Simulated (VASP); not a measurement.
# Al (I4/mmm) in VASP: single point with PBEsol

Aim: the single point of Al with PBEsol.

Everything below comes from runs of VASP 6.6.1. Logs are shortened: lines on timing, memory, paths and dates and some standing lists are left out, and cuts for length are marked.

## (1) The cell of the first run

The structure is tetragonal, space group I4/mmm (No. 139). Conventional cell: a = 2.862 Å, b = 2.862 Å, c = 3.927 Å, α = 90.00°, β = 90.00°, γ = 90.00°. Al (site symmetry 4/mmm) has 12 Al at 2.82 to 2.86 Å within 3.7 Å.

## (2) Single point, PBEsol (zz strain of -3 %)

File INCAR:

```
PREC = Accurate
ENCUT = 500
EDIFF = 1E-6
ISMEAR = -1
SIGMA = 0.05
LREAL = False
LASPH = True
NELM = 120
ALGO = Normal
ISIF = 2
LWAVE = False
LCHARG = False
GGA = PS
NBANDS = 8
GGA_COMPAT = False
```

File KPOINTS:

```
regular mesh
0
Gamma
  14 14 14
```

File POSCAR:

```
Al
1.0
    0.0000000000      2.0239800000      1.9632606000
    2.0239800000      0.0000000000      1.9632606000
    2.0239800000      2.0239800000      0.0000000000
Al
1
Direct
    0.0000000000      0.0000000000      0.0000000000
```

Potentials or basis: VASP PAW PBE potentials, release 64 (Al).

Command:

```bash
cat potpaw_PBE.64/Al/POTCAR > POTCAR
mpirun -np 1 vasp_std > vasp.out
```

OUTCAR:

```text
PREC = Accurate
   ENCUT = 500
   EDIFF = 1E-6
   ISMEAR = -1
   LREAL = False
   LASPH = True
   NELM = 120
   ISIF = 2
   GGA = PS

 ion  position               nearest neighbor table
   1  0.000  0.000  0.000-

  LATTYP: Found a body centered tetragonal cell.
 ALAT       =     2.8623399660
 C/A-ratio  =     1.3717871555

  Lattice vectors:

 A1 = (   0.0000000000,  -2.0239800000,  -1.9632606000)
 A2 = (   0.0000000000,   2.0239800000,  -1.9632606000)
 A3 = (   2.0239800000,   0.0000000000,   1.9632606000)

Analysis of symmetry for initial positions (statically):
=====================================================================
 Subroutine PRICEL returns:
 Original cell was already a primitive cell.

 Routine SETGRP: Setting up the symmetry group for a
 body centered tetragonal supercell.

 Subroutine GETGRP returns: Found 16 space group operations
 (whereof 16 operations were pure point group operations)
 out of a pool of 16 trial point group operations.

The static configuration has the point symmetry D_4h.

Analysis of symmetry for dynamics (positions and initial velocities):
=====================================================================
 Subroutine PRICEL returns:
 Original cell was already a primitive cell.

 Routine SETGRP: Setting up the symmetry group for a
 body centered tetragonal supercell.

 Subroutine GETGRP returns: Found 16 space group operations
 (whereof 16 operations were pure point group operations)
 out of a pool of 16 trial point group operations.

The dynamic configuration has the point symmetry D_4h.

 Subroutine INISYM returns: Found 16 space group operations
 (whereof 16 operations are pure point group operations),
 and found     1 'primitive' translations

----------------------------------------------------------------------------------------

                                     Primitive cell

  volume of cell :      16.0850

  direct lattice vectors                    reciprocal lattice vectors
     0.000000000  2.023980000  1.963260600    -0.247038014  0.247038014  0.254678365
     2.023980000  0.000000000  1.963260600     0.247038014 -0.247038014  0.254678365
     2.023980000  2.023980000  0.000000000     0.247038014  0.247038014 -0.254678365

  length of vectors
     2.819731765  2.819731765  2.862339966     0.432338560  0.432338560  0.432338560

  position of ions in fractional coordinates (direct lattice)
     0.000000000  0.000000000  0.000000000

  ion indices of the primitive-cell ions
   primitive index   ion index
                 1           1

----------------------------------------------------------------------------------------

 KPOINTS: regular mesh

Automatic generation of k-mesh.
 Grid dimensions read from file:
 generate k-points for:   14   14   14

 Generating k-lattice:

  Cartesian coordinates                     Fractional coordinates (reciprocal lattice)
    -0.017645572  0.017645572  0.018191312     0.071428571  0.000000000  0.000000000
     0.017645572 -0.017645572  0.018191312     0.000000000  0.071428571  0.000000000
     0.017645572  0.017645572 -0.018191312     0.000000000  0.000000000  0.071428571

  Length of vectors
     0.030881326  0.030881326  0.030881326

  Shift w.r.t. Gamma in fractional coordinates (k-lattice)
     0.000000000  0.000000000  0.000000000

 Subroutine IBZKPT returns following result:
 ===========================================

 Found    244 irreducible k-points:

 Following reciprocal coordinates:
            Coordinates               Weight
  0.000000  0.000000  0.000000      1.000000
  0.071429  0.000000  0.000000      8.000000
  0.142857  0.000000  0.000000      8.000000
  0.214286  0.000000  0.000000      8.000000
  0.285714 -0.000000  0.000000      8.000000
  0.357143 -0.000000  0.000000      8.000000
[... 16 lines left out ...]
  0.214286  0.142857  0.000000      8.000000
  0.285714  0.142857  0.000000      8.000000
 [... further k-points ...]
   k-points           NKPTS =    244   k-points in BZ     NKDIM =    244   number of bands    NBANDS=      8
   number of dos      NEDOS =    301   number of ions     NIONS =      1
   total plane-waves  NPLWV =  13824
   dimension x,y,z NGX =    24 NGY =   24 NGZ =   24
   dimension x,y,z NGXF=    48 NGYF=   48 NGZF=   48
   ions per type =               1
   NGX,Y,Z   is equivalent  to a cutoff of  14.15, 14.15, 13.94 a.u.
   NGXF,Y,Z  is equivalent  to a cutoff of  28.30, 28.30, 27.88 a.u.
 SYSTEM =  unknown system
   PREC   = accura    normal or accurate (medium, high low for compatibility)
   ISTART =      0    job   : 0-new  1-cont  2-samecut
   ICHARG =      2    charge: 1-file 2-atom 10-const
   ISPIN  =      1    spin polarized calculation?
   LNONCOLLINEAR =      F non collinear calculations
   LSORBIT =      F    spin-orbit coupling
   LASPH  =      T    aspherical Exc in radial PAW
   ENCUT  =  500.0 eV  36.75 Ry    6.06 a.u.   5.14  5.14  5.22*2*pi/ulx,y,z
   NELM   =    120;   NELMIN=  2; NELMDL= -5     # of ELM steps
   EDIFF  = 0.1E-05   stopping-criterion for ELM
   LREAL  =      F    real-space projection
   EDIFFG = 0.1E-04   stopping-criterion for IOM
   NSW    =      0    number of steps for IOM
   IBRION =     -1    ionic relax: 0-MD 1-quasi-New 2-CG
   NFREE  =      0    steps in history (QN), initial steepest desc. (CG)
   ISIF   =      2    stress and relaxation
   ISYM   =      2    0-nonsym 1-usesym 2-fastsym
   POTIM  = 0.5000    time-step for ionic-motion
   TEBEG  =    0.0;   TEEND  =   0.0 temperature during run
   PSTRESS=    0.0 pullay stress
   NELECT =       3.0000    total number of electrons
   NUPDOWN=      -1.0000    fix difference up-down
   EMIN   =  10.00;   EMAX   =-10.00  energy-range for DOS
   EFERMI =   0.00;   METHOD = LEGACY
   ISMEAR =    -1;   SIGMA  =   0.05  broadening in eV -4-tet -1-fermi 0-gaus
   EFERMI_NEDOS =   21; number of points for ismear=-14 and -15
   IALGO  =     38    algorithm
   IMIX   =      4    mixing-type and parameters
     AMIX     =   0.40;   BMIX     =  1.00
     AMIX_MAG =   1.60;   BMIX_MAG =  1.00
  volume/ion in A,a.u.               =      16.08       108.55
  Fermi-wavevector in a.u.,A,eV,Ry     =   0.935352  1.767559 11.903513  0.874884
  Thomas-Fermi vector in A             =   2.062251
   LORBIT       =      0    0 simple, 1 ext, 2 COOP (PROOUT), +10 PAW based schemes
   GGA     = PS    functional components
   LHFCALC =     F    Hartree Fock is set to
   AEXX    =    0.0000 exact exchange contribution
   IVDW    =     0    specifies the selected vdW correction
   LEPSILON=     F    determine dielectric tensor
   LRPA    =     F    only Hartree local field effects (RPA)
 non-spin polarized calculation
  energy-cutoff  :      500.00
  volume of cell :       16.08
 maximum number of plane-waves:       428
 NGX is ok and might be reduce to    24

 number of electron       3.0000000 magnetization

 Free energy of the ion-electron system (eV)
  ---------------------------------------------------
  ext. energy  EPLUGINS =         0.00000000
  ---------------------------------------------------
  free energy    TOTEN  =        -4.08492798 eV

  energy without entropy =       -4.08049479  energy(sigma->0) =       -4.08271138

 E-fermi :   8.2127     XC(G=0): -10.3503

 val. band max:        8.2048462215   @ k =  -0.2143   0.3571   0.2857
 cond. band min:       8.2211685089   @ k =  -0.2857   0.0000   0.2857
 fundamental gap:      0.0163222874
 Fermi energy:         8.2127002185

 k-point     1 :       0.0000    0.0000    0.0000
  band No.  band energies     occupation
      1      -3.0894      2.00000
      2      20.8553      0.00000
      3      20.8553      0.00000
      4      21.1859      0.00000
      5      22.5780      0.00000
      6      22.6797      0.00000
      7      22.6797      0.00000
      8      24.9029      0.00000

 k-point     2 :       0.0714    0.0000    0.0000
  band No.  band energies     occupation
      1      -2.9484      2.00000
      2      18.8328      0.00000
      3      20.4182      0.00000
      4      20.6608      0.00000
      5      23.1996      0.00000
      6      23.3019      0.00000
      7      23.3274      0.00000
      8      26.3311      0.00000

 k-point     3 :       0.1429    0.0000    0.0000
  band No.  band energies     occupation
      1      -2.5261      2.00000
      2      15.9184      0.00000
      3      19.7651      0.00000
      4      20.0634      0.00000
      5      23.1425      0.00000
      6      24.2960      0.00000
      7      24.4303      0.00000
      8      25.4565      0.00000

 k-point     4 :       0.2143    0.0000    0.0000
  band No.  band energies     occupation
      1      -1.8251      2.00000
      2      13.0710      0.00000
      3      19.2609      0.00000
      4      19.6329      0.00000
      5      22.9094      0.00000
      6      23.3437      0.00000
      7      24.2276      0.00000
      8      26.3910      0.00000

 k-point     5 :       0.2857   -0.0000    0.0000
  band No.  band energies     occupation
      1      -0.8497      2.00000
      2      10.3944      0.00000
      3      18.9675      0.00000
      4      19.4160      0.00000
      5      22.0705      0.00000
      6      22.7575      0.00000
      7      22.9634      0.00000
      8      26.7629      0.00000
[... 177 lines left out ...]
 k-point    22 :       0.1429    0.1429    0.0000
  band No.  band energies     occupation
      1      -2.3081      2.00000
      2      17.6764      0.00000
      3      17.6764      0.00000
      4      17.9998      0.00000
      5      21.0033      0.00000
      6      23.0279      0.00000
      7      26.9075      0.00000
      8      26.9075      0.00000

 k-point    23 :       0.2143    0.1429    0.0000
  band No.  band energies     occupation
      1      -1.7793      2.00000
      2      15.1393      0.00000
      3      16.9773      0.00000
      4      18.2880      0.00000
      5      21.1298      0.00000
      6      21.2025      0.00000
      7      27.2315      0.00000
      8      27.5044      0.00000

 k-point    24 :       0.2857    0.1429    0.0000
  band No.  band energies     occupation
      1      -0.9744      2.00000
      2      12.4277      0.00000
      3      16.5150      0.00000
      4      18.1540      0.00000
      5      19.5694      0.00000
      6      22.4209      0.00000
      7      26.1866      0.00000
      8      27.6086      0.00000

 [... further k-points ...]

------------------------ aborting loop because EDIFF is reached ----------------------------------------

  FORCE on cell =-STRESS in cart. coord.  units (eV):
  Direction    XX          YY          ZZ          XY          YZ          ZX
  --------------------------------------------------------------------------------------
  -------------------------------------------------------------------------------------
  Total       -0.0006134     -0.0006134      0.1372485      0.0000000      0.0000000      0.0000000
  in kB       -0.0611020     -0.0611020     13.6709271      0.0000000      0.0000000      0.0000000
  external PRESSURE =       4.5162410 kB  Pullay stress =       0.0000000 kB

 VOLUME and BASIS-vectors are now :
 -----------------------------------------------------------------------------
  energy-cutoff  :      500.00
  volume of cell :       16.08
      direct lattice vectors                 reciprocal lattice vectors
     0.000000000  2.023980000  1.963260600    -0.247038014  0.247038014  0.254678365
     2.023980000  0.000000000  1.963260600     0.247038014 -0.247038014  0.254678365
     2.023980000  2.023980000  0.000000000     0.247038014  0.247038014 -0.254678365

 POSITION                                       TOTAL-FORCE (eV/Angst)
 -----------------------------------------------------------------------------------
      0.00000      0.00000      0.00000        -0.000000      0.000000      0.000000
 -----------------------------------------------------------------------------------
    total drift:                                0.000000      0.000000      0.000000

  FREE ENERGIE OF THE ION-ELECTRON SYSTEM (eV)
  ---------------------------------------------------
  free  energy   TOTEN  =        -4.0849279825 eV

  energy  without entropy=       -4.0804947857  energy(sigma->0) =       -4.08271138
```

It took 18 s on 1 thread of Intel Xeon 8481C, shared host; peak memory 0.15 GiB.

What came out:

```
Free energy            : -4.0849 eV
Pressure               : 0.5 GPa
Band gap on the k mesh : zero (an odd number of electrons rules out a gap without spin polarisation)
```

Caveat: the cell differs from its parent crystal (zz strain of -3 %); the PAW data sets were made with another functional, which shifts forces and pressure a little.
